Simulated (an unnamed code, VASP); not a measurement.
**One calculation of Si4O7, two programs**

File INCAR:

```
ALGO = Normal
EDIFF = 1E-6
ENCUT = 520
GGA = PE
ISIF = 2
ISMEAR = 0
LASPH = True
LCHARG = False
LREAL = False
LWAVE = False
NBANDS = 40
NELM = 100
PREC = Accurate
SIGMA = 0.05
```

KPOINTS

```
k-points
0
Gamma
  4 4 4
```

The input POSCAR:

```
Si4O7
1.0
    5.0799801732      0.0000000000      0.0000000000
    0.0000000000      5.0799801732      0.0000000000
    0.0000000000      0.0000000000      7.0914769300
Si O
4 7
Direct
    0.2944292339      0.2944292339      0.0000000000
    0.2055707661      0.7944292339      0.2500000000
    0.7055707661      0.7055707661      0.5000000000
    0.7944292339      0.2055707661      0.7500000000
    0.4053663613      0.7409644515      0.4248320116
    0.7590355485      0.9053663613      0.6748320116
    0.5946336387      0.2590355485      0.9248320116
    0.7409644515      0.4053663613      0.5751679884
    1.2586283284      1.1703663659      0.1669192247
    0.2590355485      0.5946336387      0.0751679884
    0.0946336387      0.2409644515      0.8251679884
```

Input for the unnamed code:

```yaml
crystal:
  lattice:
    - [5.0799801732, 0.0, 0.0]
    - [0.0, 5.0799801732, 0.0]
    - [0.0, 0.0, 7.09147693]
  atoms:
    - { symbol: Si, position: [0.2944292339, 0.2944292339, 0.0] }
    - { symbol: Si, position: [0.2055707661, 0.7944292339, 0.25] }
    - { symbol: Si, position: [0.7055707661, 0.7055707661, 0.5] }
    - { symbol: Si, position: [0.7944292339, 0.2055707661, 0.75] }
    - { symbol: O, position: [0.4053663613, 0.7409644515, 0.4248320116] }
    - { symbol: O, position: [0.7590355485, 0.9053663613, 0.6748320116] }
    - { symbol: O, position: [0.5946336387, 0.2590355485, 0.9248320116] }
    - { symbol: O, position: [0.7409644515, 0.4053663613, 0.5751679884] }
    - { symbol: O, position: [1.2586283284, 1.1703663659, 0.1669192247] }
    - { symbol: O, position: [0.2590355485, 0.5946336387, 0.0751679884] }
    - { symbol: O, position: [0.0946336387, 0.2409644515, 0.8251679884] }
basis:
  ecutwfc: 420
kpoints:
  mp_grid: { grid: [4, 4, 4] }
hamiltonian:
  xc: pbe
  pseudopotentials: { kind: paw, paw: { folder: soft_1 } }
scf:
  occupations: { method: gaussian, width: 0.05 }
output:
  forces: true
  stress: true
  eigenvalues: true
  write_density: true
  write_potential: true
  elf: true
  volumetric_format: npy
```

Change from the starting cell: O vacancy; atom 9 moved 1.125 of the way to it and +0.225 Å across, host rigid.

Alike in both runs: task single point; functional PBE; k mesh 4 × 4 × 4; occupations gaussian, width 0.05 eV; no spin polarisation.

```csv
,VASP,unnamed code
version,VASP 6.6.1,unnamed code
potentials or method,"VASP PAW PBE potentials, release 64 (Si, O)","scalar-relativistic, plane waves, PAW"
plane-wave cutoff (eV),520,420
valence electrons in the cell,58,58
```

```csv
,VASP,unnamed code,unnamed code less VASP
gap on the k mesh at the Fermi level (eV),2.40,2.40,+0.007
least direct gap on the mesh (eV),2.46,2.47,+0.007
pressure (GPa),5.6,5.6,+0.07
"traceless stress, the component that is largest in VASP (GPa)",9.36,9.45,+0.092
rms of the force components (eV/Å),4.846,4.894,+0.0475
```

Atom by atom the forces differ by 0.056 eV/Å (rms over components).

How long it took:

|  | unnamed code | VASP |
| --- | --- | --- |
| wall time | 6 s | not given |
| run on | 4 threads | 1 core |
| processor | Intel Xeon Platinum 8488C (Sapphire Rapids) | AMD EPYC 9R14 (Zen 4) |
| launch command | `dft run input.yaml --threads 4 --pin off --max-ram 8192MiB --backend cpu --events-out ev --progress --plain --runs-dir out` | `mpirun -np 1 vasp_std > vasp.out` |

Each time is that of a single run on a host shared with other jobs, which can slow it. A run may also have computed things that aren't shown. The unnamed code was a development build.
